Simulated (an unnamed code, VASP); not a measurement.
One calculation of Mo5S8, two programs

```
Mo S
1.0
     6.36000    0.00000    0.00000
    -3.18000    5.50792    0.00000
     0.00000    0.00000   14.15000
Mo S
5 8
Direct
  0.00218 0.00298 0.18415
  0.00226 0.49781 0.18424
  0.50045 0.99963 0.18303
  0.49709 0.49789 0.18415
  0.50043 0.99966 0.37922
  0.32751 0.17256 0.30049
  0.33543 0.16463 0.07694
  0.32753 0.65346 0.30070
  0.33538 0.66948 0.07703
  0.84666 0.17256 0.30072
  0.83060 0.16469 0.07703
  0.83383 0.66623 0.28951
  0.83394 0.66614 0.07692
```

Alike in both runs: functional LDA; k mesh 2 × 2 × 1; occupations gaussian, width 0.05 eV; no spin polarisation.

The unnamed code relaxed the structure, and its values are those at the end. VASP's run is a single point on that final structure, the one shown.

|  | VASP | unnamed code |
| --- | --- | --- |
| version | VASP 6.6.1 | unnamed code |
| potentials or method | VASP PAW LDA potentials, release 64 (Mo_sv, S), cutoff 400 eV | scalar-relativistic, plane waves, PAW |
| valence electrons in the cell | 118 | 118 |

```csv
,VASP,unnamed code,unnamed code less VASP
rms of the force components (eV/Å),0.013,0.005,-0.0081
```

LDA's correlation is that of Perdew and Zunger in VASP and of Perdew and Wang (1992) in the unnamed code.

The k mesh is coarse, so the values compare programs but aren't converged.

Cost of the runs:

- unnamed code: 127 s of wall time on 1 thread of an Arm Neoverse V1, started by `dft run input.yaml --threads 1 --pin off --max-ram 3072MiB --backend cpu --events-out ev --progress --plain --runs-dir out`.

Each time is that of a single run on a host shared with other jobs, which can slow it. The unnamed code's time covers its whole relaxation, of 16 steps. The unnamed code was a development build.
